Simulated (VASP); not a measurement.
# Hf7Cl (Fm-3m) in VASP: single point with PBE

Aim: the single point of Hf7Cl with PBE.

Program: VASP 6.6.1. These are calculated values, not measurements. Logs are shortened: lines on timing, memory, paths and dates and some standing lists are left out, and cuts for length are marked.

**1. The cell of the first run**

Symmetry: Fm-3m, No. 225, cubic system. The conventional cell has a = 8.904 Å, b = 8.904 Å, c = 8.904 Å, α = 90.00°, β = 90.00°, γ = 90.00°. Hf (site symmetry mmm) has 10 Hf at 3.15 Å and 2 Cl at 3.15 Å within 4.1 Å. Within 4.1 Å of Hf (site symmetry m-3m) lie 12 Hf at 3.15 Å. Within 4.1 Å of Cl (site symmetry m-3m) lie 12 Hf at 3.15 Å.

The cell was generated, and may not be a known phase.

**2. Single point, PBE**

INCAR reads:

```
SYSTEM = Hf7Cl
PREC = Accurate
ENCUT = 500
EDIFF = 1E-6
ISMEAR = 0
SIGMA = 0.2
LREAL = .False.
LASPH = .True.
NELM = 120
ALGO = Normal
ISIF = 2
LWAVE = .False.
LCHARG = .False.
GGA = PE
NBANDS = 48
GGA_COMPAT = .False.
```

KPOINTS reads:

```
regular mesh
0
Gamma
  3 3 3
  0 0 0
```

POSCAR reads:

```
Hf7Cl
1.0
    0.0000000000      4.4521024785      4.4521024785
    4.4521024785      0.0000000000      4.4521024785
    4.4521024785      4.4521024785      0.0000000000
Hf Cl
7 1
Direct
    0.7500079750      0.2499920250      0.2499920250
    0.2499920250      0.7500079750      0.7500079750
    0.2499920250      0.7500079750      0.2499920250
    0.7500079750      0.2499920250      0.7500079750
    0.2499920250      0.2499920250      0.7500079750
    0.7500079750      0.7500079750      0.2499920250
    0.2500000000      0.2500000000      0.2500000000
    0.7500000000      0.7500000000      0.7500000000
```

Potentials or basis: VASP PAW PBE potentials, release 64 (Hf_pv, Cl).

Started as:

```
$ cat potpaw_PBE.64/Hf_pv/POTCAR potpaw_PBE.64/Cl/POTCAR > POTCAR
$ mpirun -np 1 vasp_std > vasp.out
```

OUTCAR:

```text
SYSTEM = Hf7Cl
   PREC = Accurate
   ENCUT = 500
   EDIFF = 1E-6
   ISMEAR = 0
   LREAL = .False.
   LASPH = .True.
   NELM = 120
   ISIF = 2
   GGA = PE

 ion  position               nearest neighbor table
   1  0.750  0.250  0.250-   3 3.15   4 3.15   5 3.15   6 3.15   8 3.15   8 3.15   7 3.15   7 3.15
                             4 3.15   3 3.15   5 3.15   6 3.15
   2  0.250  0.750  0.750-   3 3.15   4 3.15   5 3.15   6 3.15   8 3.15   8 3.15   7 3.15   7 3.15
                             3 3.15   4 3.15   5 3.15   6 3.15
   3  0.250  0.750  0.250-   1 3.15   2 3.15   5 3.15   6 3.15   8 3.15   8 3.15   7 3.15   7 3.15
                             1 3.15   2 3.15   5 3.15   6 3.15
   4  0.750  0.250  0.750-   1 3.15   2 3.15   5 3.15   6 3.15   8 3.15   8 3.15   7 3.15   7 3.15
                             6 3.15   2 3.15   5 3.15   1 3.15
   5  0.250  0.250  0.750-   1 3.15   2 3.15   3 3.15   4 3.15   8 3.15   8 3.15   7 3.15   7 3.15
                             4 3.15   3 3.15   1 3.15   2 3.15
   6  0.750  0.750  0.250-   1 3.15   2 3.15   3 3.15   4 3.15   8 3.15   8 3.15   7 3.15   7 3.15
                             4 3.15   2 3.15   3 3.15   1 3.15
   7  0.250  0.250  0.250-   1 3.15   4 3.15   6 3.15   2 3.15   3 3.15   6 3.15   2 3.15   4 3.15
                             5 3.15   1 3.15   3 3.15   5 3.15
   8  0.750  0.750  0.750-   2 3.15   4 3.15   6 3.15   1 3.15   3 3.15   6 3.15   1 3.15   4 3.15
                             5 3.15   2 3.15   3 3.15   5 3.15

  LATTYP: Found a face centered cubic cell.
 ALAT       =     8.9042049570

  Lattice vectors:

 A1 = (   0.0000000000,   4.4521024785,   4.4521024785)
 A2 = (   4.4521024785,   0.0000000000,   4.4521024785)
 A3 = (   4.4521024785,   4.4521024785,   0.0000000000)

Analysis of symmetry for initial positions (statically):
=====================================================================
 Subroutine PRICEL returns:
 Original cell was already a primitive cell.

 Routine SETGRP: Setting up the symmetry group for a
 face centered cubic supercell.

 Subroutine GETGRP returns: Found 24 space group operations
 (whereof 24 operations were pure point group operations)
 out of a pool of 48 trial point group operations.

The static configuration has the point symmetry T_d .

Analysis of symmetry for dynamics (positions and initial velocities):
=====================================================================
 Subroutine PRICEL returns:
 Original cell was already a primitive cell.

 Routine SETGRP: Setting up the symmetry group for a
 face centered cubic supercell.

[... 103 lines left out ...]
   POTIM  = 0.5000    time-step for ionic-motion
   TEBEG  =    0.0;   TEEND  =   0.0 temperature during run
   PSTRESS=    0.0 pullay stress
   NELECT =      77.0000    total number of electrons
   NUPDOWN=      -1.0000    fix difference up-down
   EMIN   =  10.00;   EMAX   =-10.00  energy-range for DOS
   EFERMI =   0.00;   METHOD = LEGACY
   ISMEAR =     0;   SIGMA  =   0.20  broadening in eV -4-tet -1-fermi 0-gaus
   EFERMI_NEDOS =   21; number of points for ismear=-14 and -15
   IALGO  =     38    algorithm
   IMIX   =      4    mixing-type and parameters
     AMIX     =   0.40;   BMIX     =  1.00
     AMIX_MAG =   1.60;   BMIX_MAG =  1.00
  volume/ion in A,a.u.               =      22.06       148.88
  Fermi-wavevector in a.u.,A,eV,Ry     =   1.241643  2.346364 20.975779  1.541676
  Thomas-Fermi vector in A             =   2.376031
   LORBIT       =      0    0 simple, 1 ext, 2 COOP (PROOUT), +10 PAW based schemes
   GGA     = PE    functional components
   LHFCALC =     F    Hartree Fock is set to
   AEXX    =    0.0000 exact exchange contribution
   IVDW    =     0    specifies the selected vdW correction
   LEPSILON=     F    determine dielectric tensor
   LRPA    =     F    only Hartree local field effects (RPA)
 non-spin polarized calculation
 Gauss-broadening in eV      SIGMA  =   0.20
  energy-cutoff  :      500.00
  volume of cell :      176.49
 maximum number of plane-waves:      4512
 NGX is ok and might be reduce to    48

 number of electron      76.9999993 magnetization

 Free energy of the ion-electron system (eV)
  ---------------------------------------------------
  ext. energy  EPLUGINS =         0.00000000
  ---------------------------------------------------
  free energy    TOTEN  =       -69.98451860 eV

  energy without entropy =      -69.72574019  energy(sigma->0) =      -69.85512940

 E-fermi :   4.9973     XC(G=0): -11.1333

 val. band max:        4.9836030963   @ k =   0.3333   0.0000   0.0000
 cond. band min:       5.0251335677   @ k =  -0.3333   0.3333   0.0000
 fundamental gap:      0.0415304713
 Fermi energy:         4.9972522275

 k-point     1 :       0.0000    0.0000    0.0000
  band No.  band energies     occupation
      1     -25.9163      2.00000
      2     -25.9163      2.00000
      3     -25.9163      2.00000
      4     -25.8642      2.00000
      5     -25.8518      2.00000
      6     -25.8518      2.00000
[... 193 lines left out ...]
     47       6.9677      0.00000
     48       7.1842      0.00000

------------------------ aborting loop because EDIFF is reached ----------------------------------------

  FORCE on cell =-STRESS in cart. coord.  units (eV):
  Direction    XX          YY          ZZ          XY          YZ          ZX
  --------------------------------------------------------------------------------------
  -------------------------------------------------------------------------------------
  Total       -0.6829730     -0.6829730     -0.6829730      0.0000000      0.0000000      0.0000000
  in kB       -6.1999572     -6.1999572     -6.1999572      0.0000000      0.0000000      0.0000000
  external PRESSURE =      -6.1999572 kB  Pullay stress =       0.0000000 kB

 VOLUME and BASIS-vectors are now :
 -----------------------------------------------------------------------------
  energy-cutoff  :      500.00
  volume of cell :      176.49
      direct lattice vectors                 reciprocal lattice vectors
     0.000000000  4.452102478  4.452102478    -0.112306489  0.112306489  0.112306489
     4.452102478  0.000000000  4.452102478     0.112306489 -0.112306489  0.112306489
     4.452102478  4.452102478  0.000000000     0.112306489  0.112306489 -0.112306489

 POSITION                                       TOTAL-FORCE (eV/Angst)
 -----------------------------------------------------------------------------------
      2.22598      4.45210      4.45210         0.000725      0.000000      0.000000
      6.67822      4.45210      4.45210        -0.000725      0.000000      0.000000
      4.45210      2.22598      4.45210         0.000000      0.000725      0.000000
      4.45210      6.67822      4.45210         0.000000     -0.000725      0.000000
      4.45210      4.45210      2.22598         0.000000      0.000000      0.000725
      4.45210      4.45210      6.67822         0.000000      0.000000     -0.000725
      2.22605      2.22605      2.22605         0.000000     -0.000000      0.000000
      6.67815      6.67815      6.67815         0.000000     -0.000000      0.000000
 -----------------------------------------------------------------------------------
    total drift:                               -0.000000     -0.000000     -0.000000

  FREE ENERGIE OF THE ION-ELECTRON SYSTEM (eV)
  ---------------------------------------------------
  free  energy   TOTEN  =       -69.9845186034 eV

  energy  without entropy=      -69.7257401888  energy(sigma->0) =      -69.85512940
```

OSZICAR:

```text
N       E                     dE             d eps       ncg     rms          rms(c)
DAV:   1     0.373310411614E+03    0.37331E+03   -0.40915E+04   384   0.147E+03
DAV:   2    -0.406312125777E+02   -0.41394E+03   -0.39585E+03   440   0.382E+02
DAV:   3    -0.718681395883E+02   -0.31237E+02   -0.29343E+02   512   0.598E+01
DAV:   4    -0.729602060325E+02   -0.10921E+01   -0.10603E+01   480   0.109E+01
DAV:   5    -0.729873004274E+02   -0.27094E-01   -0.26938E-01   472   0.160E+00    0.118E+02
DAV:   6    -0.708052642574E+02    0.21820E+01   -0.84576E+00   496   0.105E+01    0.588E+01
DAV:   7    -0.708488585243E+02   -0.43594E-01   -0.91265E+00   488   0.886E+00    0.310E+01
DAV:   8    -0.700152523642E+02    0.83361E+00   -0.90000E+00   472   0.631E+00    0.711E+00
DAV:   9    -0.699916007813E+02    0.23652E-01   -0.33843E-01   472   0.212E+00    0.181E+00
DAV:  10    -0.699855609628E+02    0.60398E-02   -0.31940E-02   448   0.688E-01    0.982E-01
DAV:  11    -0.699848547041E+02    0.70626E-03   -0.61994E-03   472   0.330E-01    0.506E-01
DAV:  12    -0.699845310532E+02    0.32365E-03   -0.86344E-04   504   0.110E-01    0.145E-01
DAV:  13    -0.699845184359E+02    0.12617E-04   -0.17309E-04   504   0.477E-02    0.630E-02
DAV:  14    -0.699845188681E+02   -0.43219E-06   -0.10609E-05   456   0.130E-02    0.290E-02
DAV:  15    -0.699845186034E+02    0.26471E-06   -0.12459E-06   352   0.455E-03
   1 F= -.69984519E+02 E0= -.69855129E+02  d E =-.258778E+00
```

stdout:

```text
POSCAR found type information on POSCAR HfCl
 POSCAR found :  2 types and       8 ions
 scaLAPACK will be used
 LDA part: xc-table for (Slater+PW92), standard interpolation
 POSCAR, INCAR and KPOINTS ok, starting setup
 FFT: planning ... GRIDC
 FFT: planning ... GRID_SOFT
 FFT: planning ... GRID
 WAVECAR not read
 entering main loop
```

Wall time 50 s (1 thread of Intel Xeon 8481C, shared host); peak memory 0.31 GiB.

What came out:

* Free energy: -69.9845 eV
* Pressure: -0.6 GPa
* Band gap on the k mesh: zero (an odd number of electrons rules out a gap without spin polarisation)

Caveat: the k points lie up to 0.41 Å⁻¹ apart, too coarse for converged energies and pressures of a metal; spin-orbit coupling is left out, which moves the levels of the heavy elements.

The gap in the log of VASP goes by the Fermi energy; the results here count the filled bands.